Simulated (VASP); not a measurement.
# LaP (Fm-3m) in VASP: further runs

The runs below take LaP through single point, with LDA.

All numbers are computed with VASP 6.6.1; they aren't measurements. Logs are shortened: lines on timing, memory, paths and dates and some standing lists are left out, and cuts for length are marked.

### Step 1. The cell of the first run

Symmetry: Fm-3m, No. 225, cubic system. The conventional cell has a = 5.395 Å, b = 5.395 Å, c = 5.395 Å, α = 90.00°, β = 90.00°, γ = 90.00°. La (site symmetry m-3m) has 6 P at 2.70 Å within 3.6 Å. P (site symmetry m-3m) has 6 La at 2.70 Å within 3.6 Å.

### Step 2. Single point, LDA

File INCAR:

```
SYSTEM = LaP
PREC     = Accurate       ! precision mode
ENCUT    = 500            ! plane-wave cutoff, eV
EDIFF    = 1E-6           ! SCF threshold, eV
ISMEAR   = 0              ! smearing method
SIGMA    = 0.1            ! smearing width, eV
LREAL    = .FALSE.        ! projectors in reciprocal space
LASPH    = .TRUE.         ! aspherical terms in the spheres
NELM     = 200            ! most SCF steps
ALGO     = Normal         ! electronic algorithm
ISIF     = 2              ! what is computed and relaxed
LWAVE    = .FALSE.        ! write WAVECAR
LCHARG   = .FALSE.        ! write CHGCAR
GGA      = CA             ! functional
NBANDS   = 15             ! bands
GGA_COMPAT= .FALSE.      
LMAXMIX  = 6              ! l up to which the mixer works
```

File KPOINTS:

```
Automatic mesh
0
G
  14 14 14
  0 0 0
```

File POSCAR:

```
LaP
1.0
    0.0000000000      2.6976062851      2.6976062851
    2.6976062851      0.0000000000      2.6976062851
    2.6976062851      2.6976062851      0.0000000000
La P
1 1
Direct
    0.0000000000      0.0000000000      0.0000000000
    0.5000000000      0.5000000000      0.5000000000
```

Potentials or basis: VASP PAW LDA potentials, release 64 (La, P).

Started as:

```console
> cat potpaw_LDA.64/La/POTCAR potpaw_LDA.64/P/POTCAR > POTCAR
> mpirun -np 1 vasp_std > vasp.out
```

OUTCAR:

```text
SYSTEM = LaP
   PREC = Accurate
   ENCUT = 500
   EDIFF = 1E-6
   ISMEAR = 0
   LREAL = .FALSE.
   LASPH = .TRUE.
   NELM = 200
   ISIF = 2
   GGA = CA

 ion  position               nearest neighbor table
   1  0.000  0.000  0.000-   2 2.70   2 2.70   2 2.70   2 2.70   2 2.70   2 2.70
   2  0.500  0.500  0.500-   1 2.70   1 2.70   1 2.70   1 2.70   1 2.70   1 2.70

  LATTYP: Found a face centered cubic cell.
 ALAT       =     5.3952125702

  Lattice vectors:

 A1 = (   0.0000000000,   2.6976062851,   2.6976062851)
 A2 = (   2.6976062851,   0.0000000000,   2.6976062851)
 A3 = (   2.6976062851,   2.6976062851,   0.0000000000)

Analysis of symmetry for initial positions (statically):
=====================================================================
 Subroutine PRICEL returns:
 Original cell was already a primitive cell.

 Routine SETGRP: Setting up the symmetry group for a
 face centered cubic supercell.

 Subroutine GETGRP returns: Found 48 space group operations
 (whereof 48 operations were pure point group operations)
 out of a pool of 48 trial point group operations.

The static configuration has the point symmetry O_h .

Analysis of symmetry for dynamics (positions and initial velocities):
=====================================================================
 Subroutine PRICEL returns:
 Original cell was already a primitive cell.

 Routine SETGRP: Setting up the symmetry group for a
 face centered cubic supercell.

 Subroutine GETGRP returns: Found 48 space group operations
 (whereof 48 operations were pure point group operations)
 out of a pool of 48 trial point group operations.

The dynamic configuration has the point symmetry O_h .

 Subroutine INISYM returns: Found 48 space group operations
 (whereof 48 operations are pure point group operations),
 and found     1 'primitive' translations

----------------------------------------------------------------------------------------

                                     Primitive cell

  volume of cell :      39.2614

  direct lattice vectors                    reciprocal lattice vectors
     0.000000000  2.697606285  2.697606285    -0.185349509  0.185349509  0.185349509
     2.697606285  0.000000000  2.697606285     0.185349509 -0.185349509  0.185349509
     2.697606285  2.697606285  0.000000000     0.185349509  0.185349509 -0.185349509

  length of vectors
     3.814991394  3.814991394  3.814991394     0.321034766  0.321034766  0.321034766

  position of ions in fractional coordinates (direct lattice)
     0.000000000  0.000000000  0.000000000
     0.500000000  0.500000000  0.500000000

  ion indices of the primitive-cell ions
   primitive index   ion index
                 1           1
                 2           2

----------------------------------------------------------------------------------------

 KPOINTS: Automatic mesh

Automatic generation of k-mesh.
 Grid dimensions read from file:
 generate k-points for:   14   14   14

 Generating k-lattice:

  Cartesian coordinates                     Fractional coordinates (reciprocal lattice)
    -0.013239251  0.013239251  0.013239251     0.071428571  0.000000000  0.000000000
     0.013239251 -0.013239251  0.013239251     0.000000000  0.071428571  0.000000000
     0.013239251  0.013239251 -0.013239251     0.000000000  0.000000000  0.071428571

  Length of vectors
     0.022931055  0.022931055  0.022931055

  Shift w.r.t. Gamma in fractional coordinates (k-lattice)
     0.000000000  0.000000000  0.000000000

 Subroutine IBZKPT returns following result:
 ===========================================

 Found    104 irreducible k-points:

 Following reciprocal coordinates:
            Coordinates               Weight
  0.000000  0.000000  0.000000      1.000000
  0.071429  0.000000  0.000000      8.000000
  0.142857  0.000000  0.000000      8.000000
  0.214286  0.000000  0.000000      8.000000
  0.285714  0.000000  0.000000      8.000000
  0.357143  0.000000  0.000000      8.000000
[... 16 lines left out ...]
  0.214286  0.142857  0.000000     24.000000
  0.285714  0.142857  0.000000     24.000000
 [... further k-points ...]
   k-points           NKPTS =    104   k-points in BZ     NKDIM =    104   number of bands    NBANDS=     15
   number of dos      NEDOS =    301   number of ions     NIONS =      2
   total plane-waves  NPLWV =  21952
   dimension x,y,z NGX =    28 NGY =   28 NGZ =   28
   dimension x,y,z NGXF=    56 NGYF=   56 NGZF=   56
   ions per type =               1   1
   NGX,Y,Z   is equivalent  to a cutoff of  12.20, 12.20, 12.20 a.u.
   NGXF,Y,Z  is equivalent  to a cutoff of  24.40, 24.40, 24.40 a.u.
 SYSTEM =  LaP
   PREC   = accura    normal or accurate (medium, high low for compatibility)
   ISTART =      0    job   : 0-new  1-cont  2-samecut
   ICHARG =      2    charge: 1-file 2-atom 10-const
   ISPIN  =      1    spin polarized calculation?
   LNONCOLLINEAR =      F non collinear calculations
   LSORBIT =      F    spin-orbit coupling
   LASPH  =      T    aspherical Exc in radial PAW
   ENCUT  =  500.0 eV  36.75 Ry    6.06 a.u.   6.96  6.96  6.96*2*pi/ulx,y,z
   NELM   =    200;   NELMIN=  2; NELMDL= -5     # of ELM steps
   EDIFF  = 0.1E-05   stopping-criterion for ELM
   LREAL  =      F    real-space projection
   EDIFFG = 0.1E-04   stopping-criterion for IOM
   NSW    =      0    number of steps for IOM
   IBRION =     -1    ionic relax: 0-MD 1-quasi-New 2-CG
   NFREE  =      0    steps in history (QN), initial steepest desc. (CG)
   ISIF   =      2    stress and relaxation
   ISYM   =      2    0-nonsym 1-usesym 2-fastsym
   POTIM  = 0.5000    time-step for ionic-motion
   TEBEG  =    0.0;   TEEND  =   0.0 temperature during run
   PSTRESS=    0.0 pullay stress
   NELECT =      16.0000    total number of electrons
   NUPDOWN=      -1.0000    fix difference up-down
   EMIN   =  10.00;   EMAX   =-10.00  energy-range for DOS
   EFERMI =   0.00;   METHOD = LEGACY
   ISMEAR =     0;   SIGMA  =   0.10  broadening in eV -4-tet -1-fermi 0-gaus
   EFERMI_NEDOS =   21; number of points for ismear=-14 and -15
   IALGO  =     38    algorithm
   IMIX   =      4    mixing-type and parameters
     AMIX     =   0.40;   BMIX     =  1.00
     AMIX_MAG =   1.60;   BMIX_MAG =  1.00
  volume/ion in A,a.u.               =      19.63       132.47
  Fermi-wavevector in a.u.,A,eV,Ry     =   1.213742  2.293639 20.043679  1.473169
  Thomas-Fermi vector in A             =   2.349184
   LORBIT       =      0    0 simple, 1 ext, 2 COOP (PROOUT), +10 PAW based schemes
   GGA     = CA    functional components
   LHFCALC =     F    Hartree Fock is set to
   AEXX    =    0.0000 exact exchange contribution
   IVDW    =     0    specifies the selected vdW correction
   LEPSILON=     F    determine dielectric tensor
   LRPA    =     F    only Hartree local field effects (RPA)
 non-spin polarized calculation
 Gauss-broadening in eV      SIGMA  =   0.10
  energy-cutoff  :      500.00
  volume of cell :       39.26
 maximum number of plane-waves:      1012
   NGX = 13   NGY = 13   NGZ = 13

 number of electron      16.0000001 magnetization

 Free energy of the ion-electron system (eV)
  ---------------------------------------------------
  ext. energy  EPLUGINS =         0.00000000
  ---------------------------------------------------
  free energy    TOTEN  =       -13.39524446 eV

  energy without entropy =      -13.39241164  energy(sigma->0) =      -13.39382805

 E-fermi :  10.0807     XC(G=0): -11.3890

 val. band max:       10.0761035866   @ k =   0.2857   0.2143   0.0000
 cond. band min:      10.0880343193   @ k =   0.5000   0.4286   0.0000
 fundamental gap:      0.0119307327
 Fermi energy:        10.0806576869

 k-point     1 :       0.0000    0.0000    0.0000
  band No.  band energies     occupation
      1     -20.8122      2.00000
      2      -4.1888      2.00000
      3      -4.1888      2.00000
      4      -4.1888      2.00000
      5       0.1704      2.00000
      6       9.9681      1.88847
      7       9.9681      1.88847
      8       9.9681      1.88847
      9      11.3348      0.00000
     10      11.3348      0.00000
     11      11.3348      0.00000
     12      12.6933      0.00000
     13      12.6933      0.00000
     14      13.1599      0.00000
     15      14.4981      0.00000

 k-point     2 :       0.0714    0.0000    0.0000
  band No.  band energies     occupation
      1     -20.8008      2.00000
      2      -4.3526      2.00000
      3      -4.1960      2.00000
      4      -4.1960      2.00000
      5       0.3629      2.00000
      6       9.6521      2.00000
      7       9.6926      2.00000
      8       9.6926      2.00000
      9      11.3767      0.00000
     10      11.4522      0.00000
     11      11.4522      0.00000
     12      12.9482      0.00000
     13      12.9482      0.00000
     14      13.3241      0.00000
     15      14.5038      0.00000

 k-point     3 :       0.1429    0.0000    0.0000
  band No.  band energies     occupation
      1     -20.7685      2.00000
      2      -4.7565      2.00000
      3      -4.2162      2.00000
      4      -4.2162      2.00000
      5       0.8512      2.00000
      6       8.9530      2.00000
      7       9.1274      2.00000
      8       9.1274      2.00000
      9      11.4539      0.00000
     10      11.7522      0.00000
     11      11.7522      0.00000
     12      13.4332      0.00000
     13      13.4332      0.00000
     14      13.6696      0.00000
     15      14.5035      0.00000
[... 343 lines left out ...]
 k-point    23 :       0.2143    0.1429    0.0000
  band No.  band energies     occupation
      1     -20.7193      2.00000
      2      -5.0366      2.00000
      3      -4.3716      2.00000
      4      -4.3491      2.00000
      5       1.2906      2.00000
      6       7.5943      2.00000
      7       9.3848      2.00000
      8       9.4899      2.00000
      9      10.4568      0.00000
     10      12.7099      0.00000
     11      12.7418      0.00000
     12      13.1973      0.00000
     13      13.8133      0.00000
     14      13.9194      0.00000
     15      14.5095      0.00000

 k-point    24 :       0.2857    0.1429    0.0000
  band No.  band energies     occupation
      1     -20.6733      2.00000
      2      -5.4228      2.00000
      3      -4.4181      2.00000
      4      -4.3816      2.00000
      5       1.6787      2.00000
      6       7.2693      2.00000
      7       8.8485      2.00000
      8       9.0403      2.00000
      9      10.6961      0.00000
     10      12.9980      0.00000
     11      13.1266      0.00000
     12      13.6222      0.00000
     13      13.9651      0.00000
     14      14.1246      0.00000
     15      14.5006      0.00000

 [... further k-points ...]
[... 5 lines left out ...]
  --------------------------------------------------------------------------------------
  -------------------------------------------------------------------------------------
  Total        9.7861329      9.7861329      9.7861329      0.0000000     -0.0000000      0.0000000
  in kB      399.3521272    399.3521272    399.3521272      0.0000000     -0.0000000      0.0000000
  external PRESSURE =     399.3521272 kB  Pullay stress =       0.0000000 kB

 VOLUME and BASIS-vectors are now :
 -----------------------------------------------------------------------------
  energy-cutoff  :      500.00
  volume of cell :       39.26
      direct lattice vectors                 reciprocal lattice vectors
     0.000000000  2.697606285  2.697606285    -0.185349509  0.185349509  0.185349509
     2.697606285  0.000000000  2.697606285     0.185349509 -0.185349509  0.185349509
     2.697606285  2.697606285  0.000000000     0.185349509  0.185349509 -0.185349509

 POSITION                                       TOTAL-FORCE (eV/Angst)
 -----------------------------------------------------------------------------------
      0.00000      0.00000      0.00000        -0.000000     -0.000000     -0.000000
      2.69761      2.69761      2.69761         0.000000      0.000000      0.000000
 -----------------------------------------------------------------------------------
    total drift:                                0.000000      0.000000      0.000000

  FREE ENERGIE OF THE ION-ELECTRON SYSTEM (eV)
  ---------------------------------------------------
  free  energy   TOTEN  =       -13.3952444595 eV

  energy  without entropy=      -13.3924116426  energy(sigma->0) =      -13.39382805
```

It took 46 s on 1 thread of Intel Xeon 8481C, shared host; peak memory 0.2 GiB.

What came out:

```yaml
Free_energy: -13.3952 eV
Pressure: 39.9 GPa
Band_gap_on_the_k_mesh: zero (bands 8 and 9 overlap by 0.46 eV)
```

Levels at points of the mesh, in eV from the Fermi level:
```
           k point  band 5  band 6  band 7  band 8  band 9  band 10  band 11  band 12
(0.00, 0.00, 0.00)   -9.91   -0.11   -0.11   -0.11    1.25     1.25     1.25     2.61
(0.50, 0.00, 0.00)   -6.74   -4.10   -2.72   -2.72    2.86     3.42     3.42     4.09
(0.50, 0.50, 0.00)   -9.93   -1.41    0.18    0.22    0.22     3.80     3.86     4.04
```

Caveat: the cell stands under pressure; semilocal functionals underestimate gaps, and a narrow one can read as zero; spin-orbit coupling is left out, which moves the levels of the heavy elements.

### Step 3. Single point, LDA

This run uses another cell than the first one, of 24.82 Å³/atom.

File INCAR:

```
SYSTEM = LaP
  ALGO = Normal
  EDIFF = 1E-6
  ENCUT = 500
  GGA_COMPAT = .False.
  ISIF = 2
  ISMEAR = 0
  LASPH = .True.
  LCHARG = .False.
  LMAXMIX = 6
  LREAL = .False.
  LWAVE = .False.
  NBANDS = 15
  NELM = 200
  PREC = Accurate
  SIGMA = 0.1
```

File KPOINTS:

```
k-points
0
Gamma
  14 14 14
  0 0 0
```

File POSCAR:

```
LaP
1.0
    0.0000000000      2.9170499240      2.9170499240
    2.9170499240      0.0000000000      2.9170499240
    2.9170499240      2.9170499240      0.0000000000
La P
1 1
Direct
    0.0000000000      0.0000000000      0.0000000000
    0.5000000000      0.5000000000      0.5000000000
```

Potentials or basis: VASP PAW LDA potentials, release 64 (La, P).

Started as:

```console
> cat potpaw_LDA.64/La/POTCAR potpaw_LDA.64/P/POTCAR > POTCAR
> mpirun -np 1 vasp_std > vasp.out
```

Wall time 70 s (1 thread of Intel Xeon (Emerald Rapids), shared host); peak memory 0.23 GiB.

It converged, with:

| Item | Value |
| --- | --- |
| Free energy | -14.6696 eV |
| Pressure | 4.8 GPa |
| Band gap on the k mesh | zero (bands 8 and 9 overlap by 0.22 eV) |

Levels at points of the mesh, in eV from the Fermi level:
| k point | band 5 | band 6 | band 7 | band 8 | band 9 | band 10 | band 11 | band 12 |
| --- | --- | --- | --- | --- | --- | --- | --- | --- |
| (0.00, 0.00, 0.00) | -9.34 | 0.08 | 0.08 | 0.08 | 1.67 | 1.67 | 1.67 | 2.69 |
| (0.50, 0.00, 0.00) | -7.43 | -3.32 | -1.89 | -1.89 | 2.58 | 2.94 | 2.94 | 3.30 |
| (0.50, 0.50, 0.00) | -9.01 | -0.66 | -0.42 | -0.02 | -0.02 | 3.13 | 3.17 | 3.26 |

Caveat: the cell stands under pressure; semilocal functionals underestimate gaps, and a narrow one can read as zero; spin-orbit coupling is left out, which moves the levels of the heavy elements.

The gap in the log of VASP goes by the Fermi energy; the results here count the filled bands.